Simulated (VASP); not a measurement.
# NaSnH3 (Pm-3m) in VASP: further runs

The runs below take NaSnH3 through single point, relaxation of cell and atoms, with r2SCAN.

Everything below comes from runs of VASP 6.6.1. Logs are shortened: lines on timing, memory, paths and dates and some standing lists are left out, and cuts for length are marked.

**1. The cell of the first run**

It takes space group Pm-3m (No. 221, cubic). Conventional cell: a = 4.208 Å, b = 4.208 Å, c = 4.208 Å, α = 90.00°, β = 90.00°, γ = 90.00°. Na (site symmetry m-3m) has 12 H at 2.98 Å and 8 Sn at 3.64 Å within 3.9 Å. Within 2.8 Å of Sn (site symmetry m-3m) lie 6 H at 2.10 Å. Within 2.8 Å of H (site symmetry 4/mmm) lie 2 Sn at 2.10 Å.

**2. Single point, r2SCAN**

Contents of POSCAR:

```
NaSnH3
1.0
    4.2079535131      0.0000000000      0.0000000000
    0.0000000000      4.2079535131      0.0000000000
    0.0000000000      0.0000000000      4.2079535131
Na Sn H
1 1 3
Direct
    0.5000000000      0.5000000000      0.5000000000
    0.0000000000      0.0000000000      0.0000000000
    0.0000000000      0.0000000000      0.5000000000
    0.5000000000      0.0000000000      0.0000000000
    0.0000000000      0.5000000000      0.0000000000
```

Contents of INCAR.step1:

```
SYSTEM = NaSnH3
ALGO = Normal
EDIFF = 1E-5
ENCUT = 550
GGA = PE
GGA_COMPAT = .FALSE.
ISMEAR = -1
LASPH = .TRUE.
LCHARG = .FALSE.
LREAL = .FALSE.
LWAVE = .TRUE.
NBANDS = 20
NELM = 120
PREC = Accurate
SIGMA = 0.0151
```

Contents of INCAR.step2:

```
SYSTEM = NaSnH3
ALGO = Normal
EDIFF = 1E-6
ENCUT = 550
GGA_COMPAT = .FALSE.
ISIF = 2
ISMEAR = -1
ISTART = 1
LASPH = .TRUE.
LCHARG = .TRUE.
LELF = .TRUE.
LMIXTAU = .TRUE.
LREAL = .FALSE.
LVHAR = .TRUE.
LWAVE = .FALSE.
METAGGA = R2SCAN
NBANDS = 20
NELM = 120
PREC = Accurate
SIGMA = 0.0151
```

Contents of KPOINTS:

```
Automatic mesh
0
Gamma
  5 5 5
  0.5 0.5 0.5
```

Potentials or basis: VASP PAW PBE potentials, release 64 (Na_pv, Sn_d, H).

The run is started by

```
$ cat potpaw_PBE.64/Na_pv/POTCAR potpaw_PBE.64/Sn_d/POTCAR potpaw_PBE.64/H/POTCAR > POTCAR
$ cp INCAR.step1 INCAR
$ mpirun -np 1 vasp_std > vasp.out
$ cp INCAR.step2 INCAR
$ mpirun -np 1 vasp_std > vasp.out
```

OUTCAR:

```text
SYSTEM = NaSnH3
   EDIFF = 1E-6
   ENCUT = 550
   ISIF = 2
   ISMEAR = -1
   ISTART = 1
   LASPH = .TRUE.
   LREAL = .FALSE.
   METAGGA = R2SCAN
   NELM = 120
   PREC = Accurate

 ion  position               nearest neighbor table
   1  0.500  0.500  0.500-
   2  0.000  0.000  0.000-   3 2.10   4 2.10   5 2.10   3 2.10   5 2.10   4 2.10
   3  0.000  0.000  0.500-   2 2.10   2 2.10
   4  0.500  0.000  0.000-   2 2.10   2 2.10
   5  0.000  0.500  0.000-   2 2.10   2 2.10

  LATTYP: Found a simple cubic cell.
 ALAT       =     4.2079535131

  Lattice vectors:

 A1 = (   4.2079535131,   0.0000000000,   0.0000000000)
 A2 = (   0.0000000000,   4.2079535131,   0.0000000000)
 A3 = (   0.0000000000,   0.0000000000,   4.2079535131)

Analysis of symmetry for initial positions (statically):
=====================================================================
 Subroutine PRICEL returns:
 Original cell was already a primitive cell.

 Routine SETGRP: Setting up the symmetry group for a
 simple cubic supercell.

 Subroutine GETGRP returns: Found 48 space group operations
 (whereof 48 operations were pure point group operations)
 out of a pool of 48 trial point group operations.

The static configuration has the point symmetry O_h .

Analysis of symmetry for dynamics (positions and initial velocities):
=====================================================================
 Subroutine PRICEL returns:
 Original cell was already a primitive cell.

 Routine SETGRP: Setting up the symmetry group for a
 simple cubic supercell.

 Subroutine GETGRP returns: Found 48 space group operations
 (whereof 48 operations were pure point group operations)
 out of a pool of 48 trial point group operations.

The dynamic configuration has the point symmetry O_h .

 Subroutine INISYM returns: Found 48 space group operations
 (whereof 48 operations are pure point group operations),
 and found     1 'primitive' translations

----------------------------------------------------------------------------------------

                                     Primitive cell

  volume of cell :      74.5097

  direct lattice vectors                    reciprocal lattice vectors
     4.207953513  0.000000000  0.000000000     0.237645211  0.000000000  0.000000000
     0.000000000  4.207953513  0.000000000     0.000000000  0.237645211  0.000000000
     0.000000000  0.000000000  4.207953513     0.000000000  0.000000000  0.237645211

  length of vectors
     4.207953513  4.207953513  4.207953513     0.237645211  0.237645211  0.237645211

  position of ions in fractional coordinates (direct lattice)
     0.500000000  0.500000000  0.500000000
     0.000000000  0.000000000  0.000000000
     0.000000000  0.000000000  0.500000000
     0.500000000  0.000000000  0.000000000
     0.000000000  0.500000000  0.000000000

  ion indices of the primitive-cell ions
   primitive index   ion index
                 1           1
                 2           2
                 3           3
                 4           4
                 5           5

----------------------------------------------------------------------------------------

 KPOINTS: Automatic mesh

Automatic generation of k-mesh.
 Grid dimensions read from file:
 generate k-points for:    5    5    5

 Generating k-lattice:

  Cartesian coordinates                     Fractional coordinates (reciprocal lattice)
     0.047529042  0.000000000  0.000000000     0.200000000  0.000000000  0.000000000
     0.000000000  0.047529042  0.000000000     0.000000000  0.200000000  0.000000000
     0.000000000  0.000000000  0.047529042     0.000000000  0.000000000  0.200000000

  Length of vectors
     0.047529042  0.047529042  0.047529042

  Shift w.r.t. Gamma in fractional coordinates (k-lattice)
     0.500000000  0.500000000  0.500000000

 Subroutine IBZKPT returns following result:
 ===========================================

 Found     10 irreducible k-points:

 Following reciprocal coordinates:
            Coordinates               Weight
  0.100000  0.100000  0.100000      8.000000
  0.300000  0.100000  0.100000     24.000000
  0.500000  0.100000  0.100000     12.000000
  0.300000  0.300000  0.100000     24.000000
  0.500000  0.300000  0.100000     24.000000
  0.500000  0.500000  0.100000      6.000000
  0.300000  0.300000  0.300000      8.000000
  0.500000  0.300000  0.300000     12.000000
  0.500000  0.500000  0.300000      6.000000
  0.500000  0.500000  0.500000      1.000000
   k-points           NKPTS =     10   k-points in BZ     NKDIM =     10   number of bands    NBANDS=     20
   number of dos      NEDOS =    301   number of ions     NIONS =      5
   total plane-waves  NPLWV =  32768
   dimension x,y,z NGX =    32 NGY =   32 NGZ =   32
   dimension x,y,z NGXF=    64 NGYF=   64 NGZF=   64
   ions per type =               1   1   3
   NGX,Y,Z   is equivalent  to a cutoff of  12.64, 12.64, 12.64 a.u.
   NGXF,Y,Z  is equivalent  to a cutoff of  25.28, 25.28, 25.28 a.u.
 SYSTEM =  NaSnH3
   PREC   = accura    normal or accurate (medium, high low for compatibility)
   ISTART =      1    job   : 0-new  1-cont  2-samecut
   ICHARG =      0    charge: 1-file 2-atom 10-const
   ISPIN  =      1    spin polarized calculation?
   LNONCOLLINEAR =      F non collinear calculations
   LSORBIT =      F    spin-orbit coupling
   LASPH  =      T    aspherical Exc in radial PAW
   ENCUT  =  550.0 eV  40.42 Ry    6.36 a.u.   8.05  8.05  8.05*2*pi/ulx,y,z
   NELM   =    120;   NELMIN=  2; NELMDL=  0     # of ELM steps
   EDIFF  = 0.1E-05   stopping-criterion for ELM
   LREAL  =      F    real-space projection
[... 7 lines left out ...]
   TEBEG  =    0.0;   TEEND  =   0.0 temperature during run
   PSTRESS=    0.0 pullay stress
   NELECT =      24.0000    total number of electrons
   NUPDOWN=      -1.0000    fix difference up-down
   EMIN   =  10.00;   EMAX   =-10.00  energy-range for DOS
   EFERMI =   0.00;   METHOD = LEGACY
   ISMEAR =    -1;   SIGMA  =   0.02  broadening in eV -4-tet -1-fermi 0-gaus
   EFERMI_NEDOS =   21; number of points for ismear=-14 and -15
   IALGO  =     38    algorithm
   IMIX   =      4    mixing-type and parameters
     AMIX     =   0.40;   BMIX     =  1.00
     AMIX_MAG =   1.60;   BMIX_MAG =  1.00
  volume/ion in A,a.u.               =      14.90       100.56
  Fermi-wavevector in a.u.,A,eV,Ry     =   1.122210  2.120670 17.134583  1.259356
  Thomas-Fermi vector in A             =   2.258869
   LORBIT       =      0    0 simple, 1 ext, 2 COOP (PROOUT), +10 PAW based schemes
   METAGGA = R2SCAN    functional components
   LHFCALC =     F    Hartree Fock is set to
   AEXX    =    0.0000 exact exchange contribution
   IVDW    =     0    specifies the selected vdW correction
   LEPSILON=     F    determine dielectric tensor
   LRPA    =     F    only Hartree local field effects (RPA)
 non-spin polarized calculation
  energy-cutoff  :      550.00
  volume of cell :       74.51
 maximum number of plane-waves:      2204
 NGX is ok and might be reduce to    32

 number of electron      24.0000001 magnetization

 Free energy of the ion-electron system (eV)
  ---------------------------------------------------
  ext. energy  EPLUGINS =         0.00000000
  ---------------------------------------------------
  free energy    TOTEN  =       -37.80972607 eV

  energy without entropy =      -37.80972607  energy(sigma->0) =      -37.80972607

 E-fermi :   3.5120     XC(G=0):  -8.7870

 val. band max:        3.1643847809   @ k =   0.5000   0.1000   0.1000
 cond. band min:       4.2907798809   @ k =   0.5000   0.5000   0.1000
 fundamental gap:      1.1263951000
 Fermi energy:         3.5120061387

 k-point     1 :       0.1000    0.1000    0.1000
  band No.  band energies     occupation
      1     -23.4035      2.00000
      2     -23.4034      2.00000
      3     -23.4034      2.00000
      4     -18.5433      2.00000
      5     -18.5433      2.00000
      6     -18.4688      2.00000
[... 12 lines left out ...]
     19      12.8140      0.00000
     20      13.7577      0.00000

 k-point     2 :       0.3000    0.1000    0.1000
  band No.  band energies     occupation
      1     -23.4061      2.00000
      2     -23.4033      2.00000
      3     -23.4033      2.00000
      4     -18.5429      2.00000
      5     -18.5187      2.00000
      6     -18.4720      2.00000
[... 12 lines left out ...]
     19      11.4557      0.00000
     20      11.9740      0.00000

 k-point     3 :       0.5000    0.1000    0.1000
  band No.  band energies     occupation
      1     -23.4077      2.00000
      2     -23.4031      2.00000
      3     -23.4031      2.00000
      4     -18.5427      2.00000
      5     -18.5035      2.00000
      6     -18.4740      2.00000
[... 12 lines left out ...]
     19      11.1646      0.00000
     20      13.5728      0.00000

 k-point     4 :       0.3000    0.3000    0.1000
  band No.  band energies     occupation
      1     -23.4058      2.00000
      2     -23.4057      2.00000
      3     -23.4030      2.00000
      4     -18.5307      2.00000
      5     -18.5059      2.00000
      6     -18.4755      2.00000
[... 12 lines left out ...]
     19      11.5299      0.00000
     20      12.3781      0.00000

 k-point     5 :       0.5000    0.3000    0.1000
  band No.  band energies     occupation
      1     -23.4073      2.00000
      2     -23.4056      2.00000
      3     -23.4029      2.00000
      4     -18.5281      2.00000
      5     -18.4928      2.00000
      6     -18.4776      2.00000
[... 12 lines left out ...]
     19      12.4113      0.00000
     20      12.6250      0.00000

 k-point     6 :       0.5000    0.5000    0.1000
  band No.  band energies     occupation
      1     -23.4071      2.00000
      2     -23.4071      2.00000
      3     -23.4027      2.00000
      4     -18.5230      2.00000
      5     -18.4822      2.00000
      6     -18.4799      2.00000
[... 12 lines left out ...]
     19      11.5469      0.00000
     20      13.9599      0.00000

 k-point     7 :       0.3000    0.3000    0.3000
  band No.  band energies     occupation
      1     -23.4055      2.00000
      2     -23.4054      2.00000
      3     -23.4054      2.00000
      4     -18.5056      2.00000
      5     -18.5056      2.00000
      6     -18.4753      2.00000
[... 12 lines left out ...]
     19      11.9565      0.00000
     20      14.1644      0.00000

 k-point     8 :       0.5000    0.3000    0.3000
  band No.  band energies     occupation
      1     -23.4070      2.00000
      2     -23.4053      2.00000
      3     -23.4053      2.00000
      4     -18.5054      2.00000
      5     -18.4900      2.00000
      6     -18.4774      2.00000
[... 12 lines left out ...]
     19      12.1760      0.00000
     20      14.9539      0.00000

 k-point     9 :       0.5000    0.5000    0.3000
  band No.  band energies     occupation
      1     -23.4068      2.00000
      2     -23.4068      2.00000
      3     -23.4051      2.00000
      4     -18.4977      2.00000
      5     -18.4820      2.00000
      6     -18.4794      2.00000
[... 12 lines left out ...]
     19      12.4441      0.00000
     20      15.9834      0.00000

 k-point    10 :       0.5000    0.5000    0.5000
  band No.  band energies     occupation
      1     -23.4066      2.00000
      2     -23.4066      2.00000
      3     -23.4066      2.00000
      4     -18.4819      2.00000
      5     -18.4819      2.00000
      6     -18.4791      2.00000
[... 12 lines left out ...]
     19      12.8142      0.00000
     20      18.1912      0.00000

------------------------ aborting loop because EDIFF is reached ----------------------------------------

  FORCE on cell =-STRESS in cart. coord.  units (eV):
  Direction    XX          YY          ZZ          XY          YZ          ZX
  --------------------------------------------------------------------------------------
  -------------------------------------------------------------------------------------
  Total       -0.0548039     -0.0548039     -0.0548039      0.0000000     -0.0000000      0.0000000
  in kB       -1.1784438     -1.1784438     -1.1784438      0.0000000     -0.0000000      0.0000000
  external PRESSURE =      -1.1784438 kB  Pullay stress =       0.0000000 kB

 VOLUME and BASIS-vectors are now :
 -----------------------------------------------------------------------------
  energy-cutoff  :      550.00
  volume of cell :       74.51
      direct lattice vectors                 reciprocal lattice vectors
     4.207953513  0.000000000  0.000000000     0.237645211  0.000000000  0.000000000
     0.000000000  4.207953513  0.000000000     0.000000000  0.237645211  0.000000000
     0.000000000  0.000000000  4.207953513     0.000000000  0.000000000  0.237645211

 POSITION                                       TOTAL-FORCE (eV/Angst)
 -----------------------------------------------------------------------------------
      2.10398      2.10398      2.10398         0.000000      0.000000      0.000000
      0.00000      0.00000      0.00000         0.000000      0.000000      0.000000
      0.00000      0.00000      2.10398         0.000000      0.000000      0.000000
      2.10398      0.00000      0.00000         0.000000      0.000000      0.000000
      0.00000      2.10398      0.00000         0.000000      0.000000      0.000000
 -----------------------------------------------------------------------------------
    total drift:                                0.000000      0.000000     -0.000000

  FREE ENERGIE OF THE ION-ELECTRON SYSTEM (eV)
  ---------------------------------------------------
  free  energy   TOTEN  =       -37.8097260722 eV

  energy  without entropy=      -37.8097260722  energy(sigma->0) =      -37.80972607
```

It used 52 s of CPU time on 1 thread of Intel Xeon 8481C (shared host).

Results:

```yaml
Free_energy: -37.8097 eV
Pressure: -0.1 GPa
Band_gap_on_the_k_mesh: 1.13 eV (least direct gap 1.72 eV)
```

Levels at points of the mesh, in eV from the valence-band top:
```tsv
k point	band 9	band 10	band 11	band 12	band 13	band 14	band 15	band 16
(0.50, 0.50, 0.50)	-6.09	-5.45	-5.45	-5.45	2.27	2.27	2.27	4.79
```

Caveat: the PAW data sets were made with another functional, which shifts forces and pressure a little; spin-orbit coupling is left out, which moves the levels of the heavy elements; a shifted mesh leaves out Γ, where band edges can lie.

**3. Relaxation of cell and atoms, r2SCAN**

This run uses another cell than the first one, of 9.14 Å³/atom.

POSCAR, as its differences from that of step 2:

```diff
@@ -2,5 +2,5 @@
 1.0
-    4.2079535131      0.0000000000      0.0000000000
-    0.0000000000      4.2079535131      0.0000000000
-    0.0000000000      0.0000000000      4.2079535131
+    3.5747480000      0.0000000000      0.0000000000
+    0.0000000000      3.5747480000      0.0000000000
+    0.0000000000      0.0000000000      3.5747480000
 Na Sn H
```

Contents of INCAR.step1:

```
  ALGO = Normal
  EDIFF = 1E-5
  EDIFFG = -0.005
  ENCUT = 550
  GGA = PE
  GGA_COMPAT = False
  IBRION = 2
  ISIF = 3
  ISMEAR = -1
  LASPH = True
  LCHARG = False
  LREAL = False
  LWAVE = True
  NELM = 120
  NELMIN = 4
  NSW = 100
  PREC = Accurate
  SIGMA = 0.0151
```

Contents of INCAR.step2:

```
  ALGO = Normal
  EDIFF = 1E-7
  EDIFFG = -0.01
  ENCUT = 550
  GGA_COMPAT = False
  IBRION = 2
  ISIF = 3
  ISMEAR = -1
  ISTART = 1
  LASPH = True
  LCHARG = False
  LMIXTAU = True
  LREAL = False
  LWAVE = False
  METAGGA = R2SCAN
  NELM = 120
  NELMIN = 4
  NSW = 60
  PREC = Accurate
  SIGMA = 0.0151
```

KPOINTS is that of step 2.

Potentials or basis: VASP PAW PBE potentials, release 64 (Na_pv, Sn_d, H).

The run is started by

```
$ cat potpaw_PBE.64/Na_pv/POTCAR potpaw_PBE.64/Sn_d/POTCAR potpaw_PBE.64/H/POTCAR > POTCAR
$ cp INCAR.step1 INCAR
$ mpirun -np 1 vasp_std > vasp.out
$ cp INCAR.step2 INCAR
$ mpirun -np 1 vasp_std > vasp.out
```

Run time: 5.3 min. Hardware: 1 thread of Intel Xeon 8481C, shared host; peak memory 0.17 GiB.

It converged, with:

```yaml
Free_energy: -37.7627 eV
Relaxed_volume: 14.78 Å³/atom
Relaxed_cell: a = 4.197 Å, b = 4.197 Å, c = 4.197 Å, α = 90.00°, β = 90.00°, γ = 90.00°
Space_group_after_relaxing_to_0.1_Å: Pm-3m (No. 221)
Energy_gained_by_relaxing: 533.2 meV/atom
Ionic_steps: 5
Pressure_after_relaxing: -0.1 GPa
Band_gap_on_the_k_mesh: 1.10 eV (least direct gap 1.69 eV)
```

The path:
```
step  energy change (eV)  largest force (eV/Å)  pressure (GPa)  volume (Å³)
   1              0.0000                0.0000           45.04        45.68
   2             -2.5167                0.0000            6.18        64.85
   3             -2.6457                0.0000            1.91        70.18
   4             -2.5793                0.0000           -3.24        81.69
   5             -2.6658                0.0000           -0.06        73.92
```

Final structure:
```
CELL_PARAMETERS angstrom
4.19679 0.00000 0.00000
0.00000 4.19679 0.00000
0.00000 0.00000 4.19679
ATOMIC_POSITIONS crystal
Na 0.50000 0.50000 0.50000
Sn 0.00000 0.00000 0.00000
H 0.00000 0.00000 0.50000
H 0.50000 0.00000 0.00000
H 0.00000 0.50000 0.00000
```

Levels at points of the mesh, in eV from the valence-band top:
| k point | band 9 | band 10 | band 11 | band 12 | band 13 | band 14 | band 15 | band 16 |
| --- | --- | --- | --- | --- | --- | --- | --- | --- |
| (0.50, 0.50, 0.50) | -6.11 | -5.50 | -5.50 | -5.50 | 2.25 | 2.25 | 2.25 | 4.80 |

Caveat: the volume moved by over 15 % at a fixed basis, so the end points are rough; the PAW data sets were made with another functional, which shifts forces and pressure a little; spin-orbit coupling is left out, which moves the levels of the heavy elements; a shifted mesh leaves out Γ, where band edges can lie. A k mesh can miss the band edges.
